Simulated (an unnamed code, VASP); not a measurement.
# InGa in VASP and in the unnamed code

```
In Ga
1.0
     0.00000    3.11627    3.11627
     3.11627    0.00000    3.11627
     3.11627    3.11627    0.00000
In Ga
1 1
Direct
  0.00000 0.00000 0.00000
  0.25000 0.25000 0.25000
```

Alike in both runs: functional r2SCAN; k mesh 5 × 5 × 5; no spin polarisation.

The unnamed code relaxed the structure, and its values are those at the end. VASP's run is a single point on that final structure, the one shown.

|  | VASP | unnamed code |
| --- | --- | --- |
| version | VASP 6.6.1 | unnamed code |
| potentials or method | VASP PAW PBE potentials, release 64 (In_d, Ga_d), cutoff 550 eV | PAW plane waves |
| occupations | fermi-dirac, width 0.1 eV | fermi-dirac |
| valence electrons in the cell | 26 | 26 |

```csv
,VASP,unnamed code,unnamed code less VASP
gap on the k mesh at the Fermi level (eV),none,none,-
pressure (GPa),0.0,0.0,-0.03
```

VASP's potentials were made for PBE, not for r2SCAN. A gap of «none» marks a metal or a gap that the smearing closes.

Run times:

- unnamed code: 27 s of wall time on 1 thread of an Arm Neoverse V1, started by `dft run input.yaml --threads 1 --pin off --max-ram 2560MiB --backend cpu --events-out ev --progress --plain --runs-dir out`.

Each run was timed once on a shared host, so it is rough. The unnamed code's time covers its whole relaxation, of 6 steps. The unnamed code was a development build. These times show the scale of the cost.
